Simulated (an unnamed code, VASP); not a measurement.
In in VASP and in the unnamed code

INCAR

```
SYSTEM = In
PREC     = Accurate       ! precision mode
ENCUT    = 520            ! plane-wave cutoff, eV
EDIFF    = 1E-7           ! SCF threshold, eV
ISMEAR   = -1             ! smearing method
SIGMA    = 0.1            ! smearing width, eV
LREAL    = .False.        ! projectors in reciprocal space
LASPH    = .True.         ! aspherical terms in the spheres
NELM     = 80             ! most SCF steps
ALGO     = Normal         ! electronic algorithm
ISIF     = 2              ! what is computed and relaxed
LWAVE    = .False.        ! write WAVECAR
LCHARG   = .True.         ! write CHGCAR
GGA      = CA             ! functional
LELF     = .True.         ! ELF
LVHAR    = .True.       
NBANDS   = 12             ! bands
```

The input KPOINTS:

```
Automatic mesh
0
Gamma
  6 6 7
  0 0 0
```

Contents of POSCAR:

```
In
1.0
   -1.6019898026      1.6281983263      2.4755659685
    1.6281983263     -1.6019898026      2.4755659685
    1.5260503434      1.5260503434     -2.4583443292
In
1
Direct
    0.0000000000      0.0000000000      0.0000000000
```

Input for the unnamed code:

```yaml
crystal:
  lattice:
    - [-1.6019898026, 1.6281983263, 2.4755659685]
    - [1.6281983263, -1.6019898026, 2.4755659685]
    - [1.5260503434, 1.5260503434, -2.4583443292]
  atoms:
    - { symbol: In, position: [0.0, 0.0, 0.0] }
hamiltonian:
  xc: lda
  pseudopotentials:
    kind: paw
    paw:
      In: "pseudopotentials/In.paw"
basis:
  ecutwfc: 420
  fft_grid_basis: typed
kpoints:
  mp_grid: { grid: [6, 6, 7], shift: [0, 0, 0] }
magnetization:
  spin_polarized: false
scf:
  occupations: { method: fermi_dirac, width: 0.1 }
  lower_state_search: "off"
output:
  stress: true
```

Alike in both runs: task single point; functional LDA; k mesh 6 × 6 × 7; occupations fermi-dirac, width 0.1 eV; no spin polarisation.

```csv
,VASP,unnamed code
version,VASP 6.6.1,unnamed code
potentials or method,"VASP PAW LDA potentials, release 64 (In_d), cutoff 520 eV","plane waves (420 eV) with PAW, scalar-relativistic"
valence electrons in the cell,13,13
```

The unnamed code gave:

| Quantity | Value |
| --- | --- |
| pressure (GPa) | -0.1 |
| traceless stress, the component that is largest in VASP (GPa) | 2.20 |

Q: What did VASP give for the same quantities?

A: Pressure (GPa): 0.0; traceless stress, the component that is largest in VASP (GPa): 2.19.

LDA's correlation is that of Perdew and Zunger in VASP and of Perdew and Wang (1992) in the unnamed code.

The k mesh is coarse, so the values compare programs but aren't converged.

Cost of the runs:

- unnamed code: 0.85 s of wall time on 2 threads of an Arm Neoverse V1, started by `dft run input.yaml --threads 2 --pin off --max-ram 5120MiB --backend cpu --events-out ev --progress --plain --runs-dir out`.

Each run was timed once on a shared host, so it is rough. A run may also have computed things that aren't shown. The unnamed code was a development build.
